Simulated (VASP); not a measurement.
# Sn (Fm-3m) in VASP: further runs, part 2 of 2

VASP 6.6.1. Earlier steps stand in the parts before.

## Step 3: Single point, HSE06

The input, POSCAR:

```
Sn
1.0
    0.0000000000      2.4111428816      2.4111428816
    2.4111428816      0.0000000000      2.4111428816
    2.4111428816      2.4111428816      0.0000000000
Sn
1
Direct
    0.0000000000      0.0000000000      0.0000000000
```

The input, INCAR.step1:

```
PREC = Accurate
ENCUT = 520
EDIFF = 1E-5
ISMEAR = -1
SIGMA = 0.1
LREAL = F
LASPH = T
NELM = 60
ALGO = Normal
ISIF = 2
LWAVE = T
LCHARG = F
NBANDS = 13
GGA = PE
```

The input, INCAR.step2:

```
PREC = Accurate
ENCUT = 520
EDIFF = 1E-6
ISMEAR = -1
SIGMA = 0.1
LREAL = F
LASPH = T
NELM = 60
ALGO = Normal
ISIF = 2
LWAVE = F
LCHARG = F
GGA = PE
LHFCALC = T
HFSCREEN = 0.2079
PRECFOCK = Normal
NBANDS = 13
ISTART = 1
```

The input, KPOINTS:

```
Automatic mesh
0
Gamma
  6 6 6
```

Potentials or basis: VASP PAW PBE potentials, release 64 (Sn_d).

Command:

```
> cat potpaw_PBE.64/Sn_d/POTCAR > POTCAR
> cp INCAR.step1 INCAR
> mpirun -np 1 vasp_std > vasp.out
> cp INCAR.step2 INCAR
> mpirun -np 1 vasp_std > vasp.out
```

OUTCAR:

```text
PREC = Accurate
   ENCUT = 520
   EDIFF = 1E-6
   ISMEAR = -1
   LREAL = F
   LASPH = T
   NELM = 60
   ISIF = 2
   GGA = PE
   LHFCALC = T
   HFSCREEN = 0.2079
   PRECFOCK = Normal
   ISTART = 1

 ion  position               nearest neighbor table
   1  0.000  0.000  0.000-

  LATTYP: Found a face centered cubic cell.
 ALAT       =     4.8222857632

  Lattice vectors:

 A1 = (   0.0000000000,   2.4111428816,   2.4111428816)
 A2 = (   2.4111428816,   0.0000000000,   2.4111428816)
 A3 = (   2.4111428816,   2.4111428816,   0.0000000000)

Analysis of symmetry for initial positions (statically):
=====================================================================
 Subroutine PRICEL returns:
 Original cell was already a primitive cell.

 Routine SETGRP: Setting up the symmetry group for a
 face centered cubic supercell.

 Subroutine GETGRP returns: Found 48 space group operations
 (whereof 48 operations were pure point group operations)
 out of a pool of 48 trial point group operations.

The static configuration has the point symmetry O_h .

Analysis of symmetry for dynamics (positions and initial velocities):
=====================================================================
 Subroutine PRICEL returns:
 Original cell was already a primitive cell.

 Routine SETGRP: Setting up the symmetry group for a
 face centered cubic supercell.

 Subroutine GETGRP returns: Found 48 space group operations
 (whereof 48 operations were pure point group operations)
 out of a pool of 48 trial point group operations.

The dynamic configuration has the point symmetry O_h .

 Subroutine INISYM returns: Found 48 space group operations
 (whereof 48 operations are pure point group operations),
 and found     1 'primitive' translations

----------------------------------------------------------------------------------------

                                     Primitive cell

  volume of cell :      28.0349

  direct lattice vectors                    reciprocal lattice vectors
     0.000000000  2.411142882  2.411142882    -0.207370539  0.207370539  0.207370539
     2.411142882  0.000000000  2.411142882     0.207370539 -0.207370539  0.207370539
     2.411142882  2.411142882  0.000000000     0.207370539  0.207370539 -0.207370539

  length of vectors
     3.409870964  3.409870964  3.409870964     0.359176310  0.359176310  0.359176310

  position of ions in fractional coordinates (direct lattice)
     0.000000000  0.000000000  0.000000000

  ion indices of the primitive-cell ions
   primitive index   ion index
                 1           1

----------------------------------------------------------------------------------------

 KPOINTS: Automatic mesh

Automatic generation of k-mesh.
 Grid dimensions read from file:
 generate k-points for:    6    6    6

 Generating k-lattice:

  Cartesian coordinates                     Fractional coordinates (reciprocal lattice)
    -0.034561757  0.034561757  0.034561757     0.166666667  0.000000000  0.000000000
     0.034561757 -0.034561757  0.034561757     0.000000000  0.166666667  0.000000000
[... 35 lines left out ...]
   dimension x,y,z NGXF=    56 NGYF=   56 NGZF=   56
   ions per type =               1
   NGX,Y,Z   is equivalent  to a cutoff of  13.65, 13.65, 13.65 a.u.
   NGXF,Y,Z  is equivalent  to a cutoff of  27.30, 27.30, 27.30 a.u.
 SYSTEM =  unknown system
   PREC   = accura    normal or accurate (medium, high low for compatibility)
   ISTART =      1    job   : 0-new  1-cont  2-samecut
   ICHARG =      0    charge: 1-file 2-atom 10-const
   ISPIN  =      1    spin polarized calculation?
   LNONCOLLINEAR =      F non collinear calculations
   LSORBIT =      F    spin-orbit coupling
   LASPH  =      T    aspherical Exc in radial PAW
   ENCUT  =  520.0 eV  38.22 Ry    6.18 a.u.   6.34  6.34  6.34*2*pi/ulx,y,z
   NELM   =     60;   NELMIN=  2; NELMDL=  0     # of ELM steps
   EDIFF  = 0.1E-05   stopping-criterion for ELM
   LREAL  =      F    real-space projection
   EDIFFG = 0.1E-04   stopping-criterion for IOM
   NSW    =      0    number of steps for IOM
   IBRION =     -1    ionic relax: 0-MD 1-quasi-New 2-CG
   NFREE  =      0    steps in history (QN), initial steepest desc. (CG)
   ISIF   =      2    stress and relaxation
   ISYM   =      3    0-nonsym 1-usesym 2-fastsym
   POTIM  = 0.5000    time-step for ionic-motion
   TEBEG  =    0.0;   TEEND  =   0.0 temperature during run
   PSTRESS=    0.0 pullay stress
   NELECT =      14.0000    total number of electrons
   NUPDOWN=      -1.0000    fix difference up-down
   EMIN   =  10.00;   EMAX   =-10.00  energy-range for DOS
   EFERMI =   0.00;   METHOD = LEGACY
   ISMEAR =    -1;   SIGMA  =   0.10  broadening in eV -4-tet -1-fermi 0-gaus
   EFERMI_NEDOS =   21; number of points for ismear=-14 and -15
   IALGO  =     38    algorithm
   IMIX   =      1    mixing-type and parameters
     AMIX     =   0.40;   BMIX     =  1.00
     AMIX_MAG =   1.60;   BMIX_MAG =  1.00
  volume/ion in A,a.u.               =      28.03       189.19
  Fermi-wavevector in a.u.,A,eV,Ry     =   1.298827  2.454427 22.952361  1.686951
  Thomas-Fermi vector in A             =   2.430130
   LORBIT       =      0    0 simple, 1 ext, 2 COOP (PROOUT), +10 PAW based schemes
   GGA     = PE    functional components
   LHFCALC =     T    Hartree Fock is set to
   PRECFOCK=normal    Normal, Fast or Accurate (Low or Medium for compatibility)
   ENCUT4O =  -1.0   cutoff for four orbital integrals eV
   NKREDX  =     1    reduce k-point grid by
   NKREDY  =     1    reduce k-point grid by
   NKREDZ  =     1    reduce k-point grid by
   AEXX    =    0.2500 exact exchange contribution
   HFSCREEN=    0.2079 screening length (either q_TF or 0.3 A-1)
   HFSCREENC=   0.2079 screening length for correlation (either q_TF or 0.3 A-1)
   ENCUTFOCK=  -1.0 apply spherical cutoff to Coloumb kernel
   IVDW    =     0    specifies the selected vdW correction
   LEPSILON=     F    determine dielectric tensor
   LRPA    =     F    only Hartree local field effects (RPA)
 non-spin polarized calculation
  energy-cutoff  :      520.00
  volume of cell :       28.03
 maximum number of plane-waves:       769
 NGX is ok and might be reduce to    28

 number of electron      13.9999999 magnetization

 Free energy of the ion-electron system (eV)
  ---------------------------------------------------
  ext. energy  EPLUGINS =         0.00000000
  ---------------------------------------------------
  free energy    TOTEN  =        -4.23578947 eV

  energy without entropy =       -4.20054406  energy(sigma->0) =       -4.21816677

 E-fermi :   7.8555     XC(G=0):  -8.4656

 val. band max:        7.7203551697   @ k =  -0.3333   0.3333   0.1667
 cond. band min:       7.8623763732   @ k =   0.5000   0.3333   0.0000
 fundamental gap:      0.1420212035
 Fermi energy:         7.8554975573

 k-point     1 :       0.0000    0.0000    0.0000
  band No.  band energies     occupation
      1     -16.1464      2.00000
      2     -16.1464      2.00000
      3     -16.1464      2.00000
      4     -16.0735      2.00000
      5     -16.0735      2.00000
      6      -4.5559      2.00000
      7      16.0177      0.00000
      8      16.0177      0.00000
      9      16.0177      0.00000
     10      19.0513      0.00000
     11      20.1114      0.00000
     12      20.1114      0.00000
     13      20.1114      0.00000
[... 226 lines left out ...]
  band No.  band energies     occupation
      1     -16.1709      2.00000
      2     -16.1463      2.00000
      3     -16.0485      2.00000
      4     -16.0339      2.00000
      5     -15.9844      2.00000
      6       2.5851      2.00000
      7       4.6667      2.00000
      8       7.3048      1.99191
      9       8.0467      0.25741
     10      17.3168      0.00000
     11      17.7100      0.00000
     12      23.8578      0.00000
     13      24.4280      0.00000

------------------------ aborting loop because EDIFF is reached ----------------------------------------

  FORCE on cell =-STRESS in cart. coord.  units (eV):
  Direction    XX          YY          ZZ          XY          YZ          ZX
  --------------------------------------------------------------------------------------
  -------------------------------------------------------------------------------------
  Total       -0.0520568     -0.0520568     -0.0520568     -0.0000000      0.0000000     -0.0000000
  in kB       -2.9750135     -2.9750135     -2.9750135     -0.0000000      0.0000000     -0.0000000
  external PRESSURE =      -2.9750135 kB  Pullay stress =       0.0000000 kB

 VOLUME and BASIS-vectors are now :
 -----------------------------------------------------------------------------
  energy-cutoff  :      520.00
  volume of cell :       28.03
      direct lattice vectors                 reciprocal lattice vectors
     0.000000000  2.411142882  2.411142882    -0.207370539  0.207370539  0.207370539
     2.411142882  0.000000000  2.411142882     0.207370539 -0.207370539  0.207370539
     2.411142882  2.411142882  0.000000000     0.207370539  0.207370539 -0.207370539

 POSITION                                       TOTAL-FORCE (eV/Angst)
 -----------------------------------------------------------------------------------
      0.00000      0.00000      0.00000         0.000000      0.000000      0.000000
 -----------------------------------------------------------------------------------
    total drift:                               -0.000000     -0.000000     -0.000000

  FREE ENERGIE OF THE ION-ELECTRON SYSTEM (eV)
  ---------------------------------------------------
  free  energy   TOTEN  =        -4.2357894740 eV

  energy  without entropy=       -4.2005440618  energy(sigma->0) =       -4.21816677
```

OSZICAR.step1:

```text
N       E                     dE             d eps       ncg     rms          rms(c)
DAV:   1     0.803885052896E+02    0.80389E+02   -0.72246E+03   434   0.159E+03
DAV:   2     0.178781704478E+01   -0.78601E+02   -0.76499E+02   451   0.340E+02
DAV:   3    -0.357815190649E+01   -0.53660E+01   -0.53519E+01   491   0.720E+01
DAV:   4    -0.369255732989E+01   -0.11441E+00   -0.11438E+00   509   0.112E+01
DAV:   5    -0.369616319152E+01   -0.36059E-02   -0.36058E-02   546   0.190E+00    0.121E+00
DAV:   6    -0.368828834619E+01    0.78748E-02   -0.85147E-03   559   0.155E+00    0.672E-01
DAV:   7    -0.368568725699E+01    0.26011E-02   -0.55590E-03   511   0.121E+00    0.885E-02
DAV:   8    -0.368558832225E+01    0.98935E-04   -0.59021E-04   531   0.409E-01    0.220E-02
DAV:   9    -0.368558739734E+01    0.92491E-06   -0.79606E-06   353   0.410E-02
   1 F= -.36855874E+01 E0= -.36661420E+01  d E =-.388909E-01
```

Wall time 36 min (1 thread of Intel Xeon Platinum 8375C at 2.90GHz (Ice Lake), shared host); peak memory 0.26 GiB.

Results:

```
Free energy            : -4.2358 eV
Pressure               : -0.3 GPa
Band gap on the k mesh : zero (bands 7 and 8 overlap by 10.42 eV)
```

Caveat: the k points lie up to 0.38 Å⁻¹ apart, too coarse for converged energies and pressures of a metal; the PAW data sets were made with another functional, which shifts forces and pressure a little; spin-orbit coupling is left out, which moves the levels of the heavy elements.

The gap in the log of VASP goes by the Fermi energy; the results here count the filled bands.